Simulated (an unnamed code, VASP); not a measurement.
## One calculation of Ca3H2Pt, two programs

Contents of INCAR:

```
SYSTEM = Ca3H2Pt
PREC     = Accurate       ! precision mode
ENCUT    = 600            ! plane-wave cutoff, eV
EDIFF    = 1E-6           ! SCF threshold, eV
ISMEAR   = 0              ! smearing method
SIGMA    = 0.1            ! smearing width, eV
LREAL    = .False.        ! projectors in reciprocal space
LASPH    = .True.         ! aspherical terms in the spheres
NELM     = 60             ! most SCF steps
ALGO     = Normal         ! electronic algorithm
ISIF     = 3              ! what is computed and relaxed
LWAVE    = .False.        ! write WAVECAR
LCHARG   = .False.        ! write CHGCAR
GGA      = PE             ! functional
IBRION   = 2              ! ionic algorithm
NSW      = 90             ! ionic steps
EDIFFG   = -0.04          ! ionic threshold
```

Contents of KPOINTS:

```
regular mesh
0
Gamma
  6 6 6
  0 0 0
```

POSCAR

```
Ca3H2Pt
1.0
    2.7078704100      1.5633897100      4.2637933200
   -2.7078704100      1.5633897100      4.2637933200
    0.0000000000     -3.1267794200      4.2637933200
Ca H Pt
3 2 1
Direct
    0.0000000000      0.5000000000      0.0000000000
    0.5000000000      0.0000000000      0.0000000000
    0.0000000000      0.0000000000      0.5000000000
    0.6257190100      0.6257190100      0.6257190100
    0.3742809900      0.3742809900      0.3742809900
    0.0000000000      0.0000000000      0.0000000000
```

Input for the unnamed code:

```yaml
crystal:
  lattice:
    - [2.70787041, 1.56338971, 4.26379332]
    - [-2.70787041, 1.56338971, 4.26379332]
    - [0.0, -3.12677942, 4.26379332]
  atoms:
    - { symbol: Ca, position: [0.0, 0.5, 0.0] }
    - { symbol: Ca, position: [0.5, 0.0, 0.0] }
    - { symbol: Ca, position: [0.0, 0.0, 0.5] }
    - { symbol: H, position: [0.62571901, 0.62571901, 0.62571901] }
    - { symbol: H, position: [0.37428099, 0.37428099, 0.37428099] }
    - { symbol: Pt, position: [0.0, 0.0, 0.0] }
basis:
  ecutwfc: 420
kpoints:
  mp_grid: { grid: [6, 6, 6] }
hamiltonian:
  xc: pbe
scf:
  occupations: { method: gaussian, width: 0.1 }
  lower_state_search: "off"
output:
  forces: true
  stress: true
  eigenvalues: true
relax:
  adjacent_minimum: "off"
  f_tol: 0.04
  max_steps: 70
  cell: { stress_tol: 0.4 }
```

Change from the starting cell: species swapped into the Tb2Al3Fe type (R-3m, No. 166).

Alike in both runs: task relaxation of cell and atoms; functional PBE; k mesh 6 × 6 × 6; occupations gaussian, width 0.1 eV; no spin polarisation.

|  | VASP | unnamed code |
| --- | --- | --- |
| version | VASP 6.6.1 | unnamed code |
| potentials or method | VASP PAW PBE potentials, release 64 (Ca_sv, H, Pt), cutoff 600 eV | scalar-relativistic, plane waves, PAW |
| valence electrons in the cell | 42 | 50 |

|  | VASP | unnamed code | unnamed code less VASP |
| --- | --- | --- | --- |
| gap on the k mesh at the Fermi level, each at its own relaxed structure (eV) | none | none | - |
| relaxed volume (Å³/atom) | 29.75 | 29.75 | 0.000 |
| relaxed cell length with the largest relative difference (Å) | 5.682 | 5.679 | -0.0032 |

A gap of «none» marks a metal or a gap that the smearing closes. VASP's potentials hold 42 valence electrons a cell and the unnamed code's 50, so a difference there can come from the potentials and not from the codes.

Neither program's run includes spin-orbit coupling. Noted on VASP's run: the volume moved by over 15 %.

Time and hardware:

|  | unnamed code | VASP |
| --- | --- | --- |
| wall time | 60 s | not given |
| run on | 1 thread | 1 core |
| processor | Intel Xeon 6975P-C (Granite Rapids) | Intel Xeon 6975P-C (Granite Rapids) |
| launch command | `dft run input.yaml --threads 1 --pin off --max-ram 2560MiB --backend cpu --events-out ev --progress --plain --runs-dir out` | `mpirun -np 1 vasp_std > vasp.out` |

Each run was timed once on a shared host, so it is rough. The unnamed code's time covers its whole relaxation, of 19 steps. The unnamed code was a development build.
